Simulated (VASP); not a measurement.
Here is a VASP 6.6.1 calculation.

The input INCAR:

```
SYSTEM = AlAs
PREC = Accurate
ENCUT = 500
EDIFF = 1E-6
ISMEAR = 0
SIGMA = 0.01
LREAL = .False.
LASPH = .True.
NELM = 120
ALGO = Normal
ISIF = 2
LWAVE = .False.
LCHARG = .True.
GGA = PS
LELF = .True.
LVHAR = .True.
NBANDS = 11
GGA_COMPAT = .False.
```

KPOINTS

```
regular mesh
0
Gamma
  4 4 4
  0 0 0
```

The input POSCAR:

```
AlAs
1.0
   -0.0226983922      2.8429736196      2.8656720118
    2.8429736196     -0.0226983922      2.8656720118
    2.8202752274      2.8202752274      0.0000000000
Al As
1 1
Direct
   -0.0011468309     -0.0011468309      0.0011468309
    0.2511468309      0.2511468309      0.2488531691
```

Potentials or basis: VASP PAW PBE potentials, release 64 (Al, As).

Launch:

```bash
$ cat potpaw_PBE.64/Al/POTCAR potpaw_PBE.64/As/POTCAR > POTCAR
$ mpirun -np 1 vasp_std > vasp.out
```

Problem. What does it give for the band gap on the k mesh?

Solution. 1.23 eV, indirect (least direct gap 1.71 eV).

Problem. What does it give for the pressure?

Solution. -0.4 GPa.

Forces on the atoms (eV/Å):
```
Al   0.000  0.000  0.004
As   0.000  0.000 -0.004
```

Caveat: the k points lie up to 0.48 Å⁻¹ apart; the PAW data sets were made with another functional, which shifts forces and pressure a little. A k mesh can miss the band edges.

The PBEsol single point behind this (2 atoms in its input) needed 9.6 s of wall time on one MPI rank of AMD EPYC 9R45 (Zen 5). The host was shared with other jobs.
